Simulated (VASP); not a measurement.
Input of a VASP 6.6.1 run:

The input INCAR:

```
SYSTEM = MgH2
PREC = Accurate
ENCUT = 520
EDIFF = 1E-6
ISMEAR = 0
SIGMA = 0.02
LREAL = .FALSE.
LASPH = .TRUE.
NELM = 60
ALGO = Normal
ISIF = 2
LWAVE = .FALSE.
LCHARG = .FALSE.
GGA = PE
NBANDS = 13
```

File KPOINTS:

```
Automatic mesh
0
G
  8 8 8
  0 0 0
```

The input POSCAR:

```
MgH2
1.0
   -1.9220690199      1.9220690199      4.7838966567
    1.9220690199     -1.9220690199      4.7838966567
    1.9220690199      1.9220690199     -4.7838966567
Mg H
2 4
Direct
    0.0000000000      0.0000000000      0.0000000000
    0.7500000000      0.2500000000      0.5000000000
    0.7907061674      0.7907061674      0.0000000000
    0.9592938326      0.4592938326      0.5000000000
    0.5407061674      0.0407061674      0.5000000000
    0.2092938326      0.2092938326      0.0000000000
```

Potentials or basis: VASP PAW PBE potentials, release 64 (Mg, H).

Command:

```console
$ cat potpaw_PBE.64/Mg/POTCAR potpaw_PBE.64/H/POTCAR > POTCAR
$ mpirun -np 1 vasp_std > vasp.out
```

(1) What does it give for the pressure?

(2) Estimate the band gap on the k mesh.

Results:

(1) -1.4 GPa.

(2) 3.42 eV (least direct gap 4.70 eV).

Timing: the PBE single point behind this (6 atoms in its input) took 48 s of wall time on one MPI rank of Intel Xeon 8481C. The host was shared, so the time is rough.
